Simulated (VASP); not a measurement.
# NaLi5 (Amm2) in VASP: notebook

The runs below take NaLi5 through relaxation of shape and atoms at fixed volume, with PBE.

Program: VASP 6.6.1. These are calculated values, not measurements. Logs are shortened: lines on timing, memory, paths and dates and some standing lists are left out, and cuts for length are marked.

## Step 1: The cell of the first run

The typed cell holds 6 atoms: a = 4.870 Å, b = 6.441 Å, c = 6.441 Å, α = 135.38°, β = 90.00°, γ = 90.00°.

## Step 2: Relaxation of shape and atoms at fixed volume, PBE (23.65 Å³/atom)

INCAR reads:

```
PREC = Accurate
ENCUT = 600
EDIFF = 1E-6
ISMEAR = 0
SIGMA = 0.1
LREAL = False
LASPH = True
NELM = 100
ALGO = Fast
ISIF = 4
LWAVE = False
LCHARG = False
GGA = PE
IBRION = 2
NSW = 50
EDIFFG = -0.01
```

KPOINTS reads:

```
regular mesh
0
Gamma
  8 8 8
```

POSCAR reads:

```
NaLi5
1.0
    4.8695907944      0.0000000000      0.0000000000
    0.0000000000      5.9588873918      2.4451605979
    0.0000000000     -5.9588873918      2.4451605979
Na Li
1 5
Direct
    0.0000000000      0.0833590875      0.0833590875
    0.0000000000      0.4104066031      0.7563122102
    0.0000000000      0.7563122102      0.4104066031
    0.5000000000      0.5832815343      0.5832815343
    0.5000000000      0.2610547217      0.9054323756
    0.5000000000      0.9054323756      0.2610547217
```

Potentials or basis: VASP PAW PBE potentials, release 64 (Na_pv, Li_sv).

The run is started by

```console
$ cat potpaw_PBE.64/Na_pv/POTCAR potpaw_PBE.64/Li_sv/POTCAR > POTCAR
$ mpirun -np 1 vasp_std > vasp.out
```

OUTCAR:

```text
PREC = Accurate
   ENCUT = 600
   EDIFF = 1E-6
   ISMEAR = 0
   LREAL = False
   LASPH = True
   NELM = 100
   ISIF = 4
   GGA = PE
   IBRION = 2
   NSW = 50
   EDIFFG = -0.01

 ion  position               nearest neighbor table
   1  0.000  0.083  0.083-
   2  0.000  0.410  0.756-
   3  0.000  0.756  0.410-
   4  0.500  0.583  0.583-
   5  0.500  0.261  0.905-
   6  0.500  0.905  0.261-

  LATTYP: Found a base centered orthorhombic cell.
 ALAT       =     4.8903211958
 B/A-ratio  =     2.4370126841
 C/A-ratio  =     0.9957609326

  Lattice vectors:

 A1 = (   0.0000000000,   5.9588873918,   2.4451605979)
 A2 = (   0.0000000000,  -5.9588873918,   2.4451605979)
 A3 = (   4.8695907944,   0.0000000000,   0.0000000000)

Analysis of symmetry for initial positions (statically):
=====================================================================
 Subroutine PRICEL returns:
 Original cell was already a primitive cell.

 Routine SETGRP: Setting up the symmetry group for a
 base centered orthorhombic supercell.

 Subroutine GETGRP returns: Found  4 space group operations
 (whereof  4 operations were pure point group operations)
 out of a pool of  8 trial point group operations.

The static configuration has the point symmetry C_2v.

Analysis of symmetry for dynamics (positions and initial velocities):
=====================================================================
 Subroutine PRICEL returns:
 Original cell was already a primitive cell.

 Routine SETGRP: Setting up the symmetry group for a
 base centered orthorhombic supercell.

 Subroutine GETGRP returns: Found  4 space group operations
 (whereof  4 operations were pure point group operations)
 out of a pool of  8 trial point group operations.

The dynamic configuration has the point symmetry C_2v.

 Subroutine INISYM returns: Found  4 space group operations
 (whereof  4 operations are pure point group operations),
 and found     1 'primitive' translations

----------------------------------------------------------------------------------------

                                     Primitive cell

  volume of cell :     141.9041

  direct lattice vectors                    reciprocal lattice vectors
     4.869590794  0.000000000  0.000000000     0.205356064  0.000000000  0.000000000
     0.000000000  5.958887392  2.445160598     0.000000000  0.083908281  0.204485546
     0.000000000 -5.958887392  2.445160598     0.000000000 -0.083908281  0.204485546

  length of vectors
     4.869590794  6.441051878  6.441051878     0.205356064  0.221031532  0.221031532

  position of ions in fractional coordinates (direct lattice)
     0.000000000  0.083359087  0.083359087
     0.000000000  0.410406603  0.756312210
     0.000000000  0.756312210  0.410406603
     0.500000000  0.583281534  0.583281534
     0.500000000  0.261054722  0.905432376
     0.500000000  0.905432376  0.261054722

  ion indices of the primitive-cell ions
   primitive index   ion index
                 1           1
                 2           2
                 3           3
                 4           4
                 5           5
                 6           6

----------------------------------------------------------------------------------------

 KPOINTS: regular mesh

Automatic generation of k-mesh.
 Grid dimensions read from file:
 generate k-points for:    8    8    8

 Generating k-lattice:

  Cartesian coordinates                     Fractional coordinates (reciprocal lattice)
     0.025669508  0.000000000  0.000000000     0.125000000  0.000000000  0.000000000
     0.000000000  0.010488535  0.025560693     0.000000000  0.125000000  0.000000000
     0.000000000 -0.010488535  0.025560693     0.000000000  0.000000000  0.125000000

  Length of vectors
     0.025669508  0.027628942  0.027628942

  Shift w.r.t. Gamma in fractional coordinates (k-lattice)
     0.000000000  0.000000000  0.000000000

 Subroutine IBZKPT returns following result:
 ===========================================

 Found    105 irreducible k-points:

 Following reciprocal coordinates:
            Coordinates               Weight
  0.000000  0.000000  0.000000      1.000000
  0.125000  0.000000  0.000000      2.000000
  0.250000  0.000000  0.000000      2.000000
  0.375000  0.000000  0.000000      2.000000
  0.500000  0.000000  0.000000      1.000000
  0.000000  0.125000  0.000000      4.000000
[... 16 lines left out ...]
  0.250000  0.500000  0.000000      4.000000
  0.375000  0.500000  0.000000      4.000000
 [... further k-points ...]
   k-points           NKPTS =    105   k-points in BZ     NKDIM =    105   number of bands    NBANDS=     15
   number of dos      NEDOS =    301   number of ions     NIONS =      6
   total plane-waves  NPLWV = 116640
   dimension x,y,z NGX =    40 NGY =   54 NGZ =   54
   dimension x,y,z NGXF=    80 NGYF=  108 NGZF=  108
   ions per type =               1   5
   NGX,Y,Z   is equivalent  to a cutoff of  13.66, 13.94, 13.94 a.u.
   NGXF,Y,Z  is equivalent  to a cutoff of  27.31, 27.88, 27.88 a.u.
 SYSTEM =  unknown system
   PREC   = accura    normal or accurate (medium, high low for compatibility)
   ISTART =      0    job   : 0-new  1-cont  2-samecut
   ICHARG =      2    charge: 1-file 2-atom 10-const
   ISPIN  =      1    spin polarized calculation?
   LNONCOLLINEAR =      F non collinear calculations
   LSORBIT =      F    spin-orbit coupling
   LASPH  =      T    aspherical Exc in radial PAW
   ENCUT  =  600.0 eV  44.10 Ry    6.64 a.u.   9.73 12.86 12.86*2*pi/ulx,y,z
   NELM   =    100;   NELMIN=  2; NELMDL= -5     # of ELM steps
   EDIFF  = 0.1E-05   stopping-criterion for ELM
   LREAL  =      F    real-space projection
   EDIFFG = -.1E-01   stopping-criterion for IOM
   NSW    =     50    number of steps for IOM
   IBRION =      2    ionic relax: 0-MD 1-quasi-New 2-CG
   NFREE  =      1    steps in history (QN), initial steepest desc. (CG)
   ISIF   =      4    stress and relaxation
   ISYM   =      2    0-nonsym 1-usesym 2-fastsym
   POTIM  = 0.5000    time-step for ionic-motion
   TEBEG  =    0.0;   TEEND  =   0.0 temperature during run
   PSTRESS=    0.0 pullay stress
   NELECT =      22.0000    total number of electrons
   NUPDOWN=      -1.0000    fix difference up-down
   EMIN   =  10.00;   EMAX   =-10.00  energy-range for DOS
   EFERMI =   0.00;   METHOD = LEGACY
   ISMEAR =     0;   SIGMA  =   0.10  broadening in eV -4-tet -1-fermi 0-gaus
   EFERMI_NEDOS =   21; number of points for ismear=-14 and -15
   IALGO  =     68    algorithm
   IMIX   =      4    mixing-type and parameters
     AMIX     =   0.40;   BMIX     =  1.00
     AMIX_MAG =   1.60;   BMIX_MAG =  1.00
  volume/ion in A,a.u.               =      23.65       159.60
  Fermi-wavevector in a.u.,A,eV,Ry     =   0.879463  1.661943 10.523487  0.773454
  Thomas-Fermi vector in A             =   1.999690
   LORBIT       =      0    0 simple, 1 ext, 2 COOP (PROOUT), +10 PAW based schemes
   GGA     = PE    functional components
   LHFCALC =     F    Hartree Fock is set to
   AEXX    =    0.0000 exact exchange contribution
   IVDW    =     0    specifies the selected vdW correction
   LEPSILON=     F    determine dielectric tensor
   LRPA    =     F    only Hartree local field effects (RPA)
 conjugate gradient relaxation of ions
 non-spin polarized calculation
 RMM-DIIS sequential band-by-band and
 Gauss-broadening in eV      SIGMA  =   0.10
  energy-cutoff  :      600.00
  volume of cell :      141.90
 maximum number of plane-waves:      4776
 NGX is ok and might be reduce to    40

 number of electron      21.9999990 magnetization

 Free energy of the ion-electron system (eV)
  ---------------------------------------------------
  ext. energy  EPLUGINS =         0.00000000
  ---------------------------------------------------
  free energy    TOTEN  =       -10.65751397 eV

  energy without entropy =      -10.64517243  energy(sigma->0) =      -10.65134320

 E-fermi :   0.5096     XC(G=0):  -6.8667

 val. band max:        0.5039324694   @ k =   0.0000   0.1250   0.1250
 cond. band min:       0.5341092408   @ k =   0.1250   0.0000   0.0000
 fundamental gap:      0.0301767714
 Fermi energy:         0.5096418581

 k-point     1 :       0.0000    0.0000    0.0000
  band No.  band energies     occupation
      1     -46.3872      2.00000
      2     -46.3168      2.00000
      3     -46.3102      2.00000
      4     -46.2919      2.00000
      5     -46.2851      2.00000
      6     -23.8604      2.00000
      7     -23.8578      2.00000
      8     -23.8548      2.00000
      9      -3.0013      2.00000
     10       0.4610      1.50858
     11       0.4792      1.33343
     12       1.2628      0.00000
     13       1.9187      0.00000
     14       2.6640      0.00000
     15       3.6952      0.00000

 k-point     2 :       0.1250    0.0000    0.0000
  band No.  band energies     occupation
      1     -46.3871      2.00000
      2     -46.3167      2.00000
      3     -46.3102      2.00000
      4     -46.2920      2.00000
      5     -46.2852      2.00000
      6     -23.8603      2.00000
      7     -23.8580      2.00000
      8     -23.8548      2.00000
      9      -2.9203      2.00000
     10       0.5341      0.72933
     11       0.5485      0.58297
     12       0.7464      0.00081
     13       2.0155      0.00000
     14       2.7516      0.00000
     15       3.4130      0.00000

 k-point     3 :       0.2500    0.0000    0.0000
  band No.  band energies     occupation
      1     -46.3871      2.00000
      2     -46.3164      2.00000
      3     -46.3102      2.00000
      4     -46.2923      2.00000
      5     -46.2852      2.00000
      6     -23.8603      2.00000
      7     -23.8583      2.00000
      8     -23.8548      2.00000
      9      -2.6778      2.00000
     10      -0.1506      2.00000
     11       0.7527      0.00059
     12       0.7542      0.00054
     13       2.3052      0.00000
     14       2.8661      0.00000
     15       2.9969      0.00000

 k-point     4 :       0.3750    0.0000    0.0000
  band No.  band energies     occupation
      1     -46.3871      2.00000
      2     -46.3161      2.00000
      3     -46.3101      2.00000
      4     -46.2926      2.00000
      5     -46.2853      2.00000
      6     -23.8603      2.00000
      7     -23.8587      2.00000
      8     -23.8547      2.00000
      9      -2.2761      2.00000
     10      -0.9929      2.00000
     11       1.0834      0.00000
     12       1.0997      0.00000
     13       2.2533      0.00000
     14       2.3181      0.00000
     15       2.7870      0.00000
[... 307 lines left out ...]
 k-point    22 :       0.1250    0.5000    0.0000
  band No.  band energies     occupation
      1     -46.3871      2.00000
      2     -46.3134      2.00000
      3     -46.3134      2.00000
      4     -46.2887      2.00000
      5     -46.2887      2.00000
      6     -23.8613      2.00000
      7     -23.8579      2.00000
      8     -23.8548      2.00000
      9      -1.4832      2.00000
     10      -1.3709      2.00000
     11       0.1463      2.00000
     12       0.3451      1.98005
     13       2.1457      0.00000
     14       2.2620      0.00000
     15       3.7343      0.00000

 k-point    23 :       0.2500    0.5000    0.0000
  band No.  band energies     occupation
      1     -46.3870      2.00000
      2     -46.3132      2.00000
      3     -46.3132      2.00000
      4     -46.2889      2.00000
      5     -46.2888      2.00000
      6     -23.8613      2.00000
      7     -23.8583      2.00000
      8     -23.8547      2.00000
      9      -1.2326      2.00000
     10      -1.1451      2.00000
     11       0.3123      1.99474
     12       0.4841      1.28205
     13       1.2572      0.00000
     14       1.3448      0.00000
     15       3.7916      0.00000

 k-point    24 :       0.3750    0.5000    0.0000
  band No.  band energies     occupation
      1     -46.3870      2.00000
      2     -46.3131      2.00000
      3     -46.3130      2.00000
      4     -46.2890      2.00000
      5     -46.2890      2.00000
      6     -23.8613      2.00000
      7     -23.8586      2.00000
      8     -23.8547      2.00000
      9      -0.8213      2.00000
     10      -0.7707      2.00000
     11       0.4010      1.87548
     12       0.4342      1.71382
     13       0.6326      0.08207
     14       0.6781      0.01718
     15       3.2061      0.00000

 [... further k-points ...]
[... 5 lines left out ...]
  --------------------------------------------------------------------------------------
  -------------------------------------------------------------------------------------
  Total       -0.3717486     -0.3679558     -0.3744052      0.0000000      0.0000000      0.0000000
  in kB       -4.1972506     -4.1544281     -4.2272452      0.0000000      0.0000000      0.0000000
  external PRESSURE =      -4.1929746 kB  Pullay stress =       0.0000000 kB

 VOLUME and BASIS-vectors are now :
 -----------------------------------------------------------------------------
  energy-cutoff  :      600.00
  volume of cell :      141.90
      direct lattice vectors                 reciprocal lattice vectors
     4.869590794  0.000000000  0.000000000     0.205356064  0.000000000  0.000000000
     0.000000000  5.958887392  2.445160598     0.000000000  0.083908281  0.204485546
     0.000000000 -5.958887392  2.445160598     0.000000000 -0.083908281  0.204485546

 POSITION                                       TOTAL-FORCE (eV/Angst)
 -----------------------------------------------------------------------------------
      0.00000      0.00000      0.40765         0.000000     -0.000000     -0.000108
      0.00000     -2.06121      2.85281         0.000000     -0.000869     -0.000089
      0.00000      2.06121      2.85281         0.000000      0.000869     -0.000089
      2.43480      0.00000      2.85243         0.000000     -0.000000      0.000035
      2.43480     -3.83977      2.85225         0.000000      0.000760      0.000126
      2.43480      3.83977      2.85225         0.000000     -0.000760      0.000126
 -----------------------------------------------------------------------------------
    total drift:                               -0.000000     -0.000000      0.000004

  FREE ENERGIE OF THE ION-ELECTRON SYSTEM (eV)
  ---------------------------------------------------
  free  energy   TOTEN  =       -10.6575139706 eV

  energy  without entropy=      -10.6451724322  energy(sigma->0) =      -10.65134320

 reached required accuracy - stopping structural energy minimisation
```

It took 10 min on 1 thread of Intel Xeon 6975P-C (Granite Rapids), shared host; peak memory 0.47 GiB.

Results:

```
Free energy             : -10.6575 eV
Pressure after relaxing : -0.4 GPa
Band gap on the k mesh  : zero (bands 11 and 12 overlap by 2.17 eV)
```

Final structure:
```cif
data_structure
_symmetry_space_group_name_H-M 'P 1'
_symmetry_Int_Tables_number 1
_cell_length_a 4.8696
_cell_length_b 6.4411
_cell_length_c 6.4411
_cell_angle_alpha 135.380
_cell_angle_beta 90.000
_cell_angle_gamma 90.000
_cell_volume 141.90
loop_
_atom_site_label
_atom_site_type_symbol
_atom_site_fract_x
_atom_site_fract_y
_atom_site_fract_z
_atom_site_occupancy
Na1 Na 0.00000 0.08336 0.08336 1
Li1 Li 0.00000 0.41041 0.75631 1
Li2 Li 0.00000 0.75631 0.41041 1
Li3 Li 0.50000 0.58328 0.58328 1
Li4 Li 0.50000 0.26105 0.90543 1
Li5 Li 0.50000 0.90543 0.26105 1
```

Caveat: the cutoff is under 1.25 times the usual one of these potentials, so pressure, stress and relaxed cells hold a basis-set (Pulay) error.

## Step 3: Relaxation of shape and atoms at fixed volume, PBE (24.34 Å³/atom)

This run uses another cell than the first one, of 24.34 Å³/atom.

INCAR reads:

```
SYSTEM = NaLi5
PREC     = Accurate       ! precision mode
ENCUT    = 600            ! plane-wave cutoff, eV
EDIFF    = 1E-6           ! SCF threshold, eV
ISMEAR   = 0              ! smearing method
SIGMA    = 0.1            ! smearing width, eV
LREAL    = .False.        ! projectors in reciprocal space
LASPH    = .True.         ! aspherical terms in the spheres
NELM     = 80             ! most SCF steps
ALGO     = Fast           ! electronic algorithm
ISIF     = 4              ! what is computed and relaxed
LWAVE    = .False.        ! write WAVECAR
LCHARG   = .False.        ! write CHGCAR
GGA      = PE             ! functional
IBRION   = 2              ! ionic algorithm
NSW      = 50             ! ionic steps
EDIFFG   = -0.01          ! ionic threshold
```

KPOINTS reads:

```
Automatic mesh
0
Gamma
  8 8 8
  0 0 0
```

POSCAR, as its differences from that of step 2:

```diff
@@ -2,5 +2,5 @@
 1.0
-    4.8695907944      0.0000000000      0.0000000000
-    0.0000000000      5.9588873918      2.4451605979
-    0.0000000000     -5.9588873918      2.4451605979
+    4.9164166554      0.0000000000      0.0000000000
+    0.0000000000      6.0161879011      2.4686731999
+    0.0000000000     -6.0161879011      2.4686731999
 Na Li
```

Potentials or basis: VASP PAW PBE potentials, release 64 (Na_pv, Li_sv).

The run is started by

```console
$ cat potpaw_PBE.64/Na_pv/POTCAR potpaw_PBE.64/Li_sv/POTCAR > POTCAR
$ mpirun -np 1 vasp_std > vasp.out
```

It took 9 min on 1 thread of Intel Xeon 6975P-C (Granite Rapids), shared host; peak memory 0.5 GiB.

The run converged. Its results:

- Free energy: -10.6454 eV
- Pressure after relaxing: -0.7 GPa
- Band gap on the k mesh: zero (bands 11 and 12 overlap by 2.15 eV)

Forces on the atoms (eV/Å):
```
Na   0.000  0.000  0.000
Li   0.000 -0.002  0.000
Li   0.000  0.002  0.000
Li   0.000  0.000  0.000
Li   0.000  0.002  0.000
Li   0.000 -0.002  0.000
```

Final structure:
```yaml
crystal:
  lattice:
    - [4.91642, 0.00000, 0.00000]
    - [0.00000, 6.01619, 2.46867]
    - [0.00000, -6.01619, 2.46867]
  atoms:
    - { symbol: Na, position: [0.00000, 0.08336, 0.08336] }
    - { symbol: Li, position: [0.00000, 0.41041, 0.75631] }
    - { symbol: Li, position: [0.00000, 0.75631, 0.41041] }
    - { symbol: Li, position: [0.50000, 0.58328, 0.58328] }
    - { symbol: Li, position: [0.50000, 0.26105, 0.90543] }
    - { symbol: Li, position: [0.50000, 0.90543, 0.26105] }
```

Levels at points of the mesh, in eV from the Fermi level:
```csv
k point,band 9,band 10,band 11,band 12,band 13,band 14
"(0.00, 0.00, 0.00)",-3.47,-0.05,-0.03,0.75,1.40,2.12
"(0.50, 0.00, 0.00)",-2.26,-2.12,0.85,0.90,1.30,1.37
"(0.00, 0.50, 0.00)",-2.05,-1.93,-0.42,-0.22,2.25,2.52
"(0.50, 0.50, 0.00)",-0.83,-0.82,-0.67,-0.65,0.18,0.26
"(0.00, 0.50, 0.50)",-2.64,-2.57,0.71,1.43,2.14,3.15
"(0.50, 0.50, 0.50)",-1.43,-1.40,-1.36,-1.21,2.02,2.40
```

Caveat: the cutoff is under 1.25 times the usual one of these potentials, so pressure, stress and relaxed cells hold a basis-set (Pulay) error; the relaxation stopped at its first step, so nothing moved.

The gap in the log of VASP goes by the Fermi energy; the results here count the filled bands.